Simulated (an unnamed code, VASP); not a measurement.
# Two plane-wave programs on SnO

The input POSCAR:

```
SnO
1.0
    3.8136952200      0.0000000000      0.0000000000
    0.0000000000      3.8136952200      0.0000000000
    0.0000000000      0.0000000000      4.8869133000
Sn O
2 2
Direct
    0.0000000000      0.5000000000      0.2353738600
    0.5000000000      0.0000000000      0.7646261400
    0.5000000000      0.5000000000      0.0000000000
    0.0000000000      0.0000000000      0.0000000000
```

The input INCAR.step1:

```
SYSTEM = SnO
PREC = Accurate ; ENCUT = 520
ISMEAR = -1 ; SIGMA = 0.01
LREAL = .FALSE. ; LASPH = .TRUE.
NELM = 60 ; GGA = PE
ALGO = Normal ; EDIFF = 1E-4
LWAVE = .TRUE. ; LCHARG = .FALSE.
KPAR = 2
```

The input INCAR.step2:

```
SYSTEM = SnO
PREC = Accurate ; ENCUT = 520
EDIFF = 1E-6 ; ISMEAR = -1
SIGMA = 0.01 ; LREAL = .FALSE.
LASPH = .TRUE. ; NELM = 60
ALGO = Normal ; ISIF = 2
LWAVE = .FALSE. ; LCHARG = .FALSE.
METAGGA = R2SCAN ; LMIXTAU = .TRUE.
IBRION = 2 ; NSW = 80
EDIFFG = -0.02 ; ISTART = 1
KPAR = 2
```

File KPOINTS:

```
regular mesh
0
G
  9 9 7
  0 0 0
```

Input for the unnamed code:

```yaml
crystal:
  lattice:
    - [3.81369522, 0.0, 0.0]
    - [0.0, 3.81369522, 0.0]
    - [0.0, 0.0, 4.8869133]
  atoms:
    - { symbol: Sn, position: [0.0, 0.5, 0.23537386] }
    - { symbol: Sn, position: [0.5, 0.0, 0.76462614] }
    - { symbol: O, position: [0.5, 0.5, 0.0] }
    - { symbol: O, position: [0.0, 0.0, 0.0] }
kpoints:
  mp_grid: { grid: [9, 9, 7] }
scf:
  occupations: { method: fermi_dirac, width: 0.01 }
hamiltonian:
  xc: r2scan
  pseudopotentials: { kind: paw }
output:
  forces: true
  stress: true
  populations: true
  efg:
    quadrupole_moments_barn: { Sn: -0.132, O: -0.02558 }
    contact_densities: true
relax:
  f_tol: 0.02
  max_steps: 60
```

Alike in both runs: task relaxation of the atoms; functional r2SCAN; k mesh 9 × 9 × 7; occupations fermi-dirac, width 0.01 eV; no spin polarisation.

```csv
,VASP,unnamed code
version,VASP 6.6.1,unnamed code
potentials or method,"VASP PAW PBE potentials, release 64 (Sn_d, O)","plane-wave PAW, scalar-relativistic"
plane-wave cutoff (eV),520,500
valence electrons in the cell,40,40
```

```tsv
	VASP	unnamed code	unnamed code less VASP
gap on the k mesh at the Fermi level, each at its own relaxed structure (eV)	0.42	0.46	+0.038
```

VASP's potentials were made for PBE, not for r2SCAN. The unnamed code's warnings: stress scf threshold loose.

Noted on VASP's run: the relaxation stopped at its first step, so nothing moved.

Run times:

|  | unnamed code | VASP |
| --- | --- | --- |
| wall time | 97 s | not given |
| run on | 1 thread | 2 cores (one MPI rank each) |
| processor | Arm Neoverse N1 | Intel Xeon 6975P-C (Granite Rapids) |
| launch command | `dft run input.yaml --threads 1 --pin off --max-ram 3072MiB --backend cpu --events-out ev --progress --plain --runs-dir out` | `mpirun -np 2 vasp_std > vasp.out` |

Each time is that of a single run on a shared host, so it is rough. The unnamed code's time covers its whole relaxation, of 4 steps. The unnamed code was a development build.
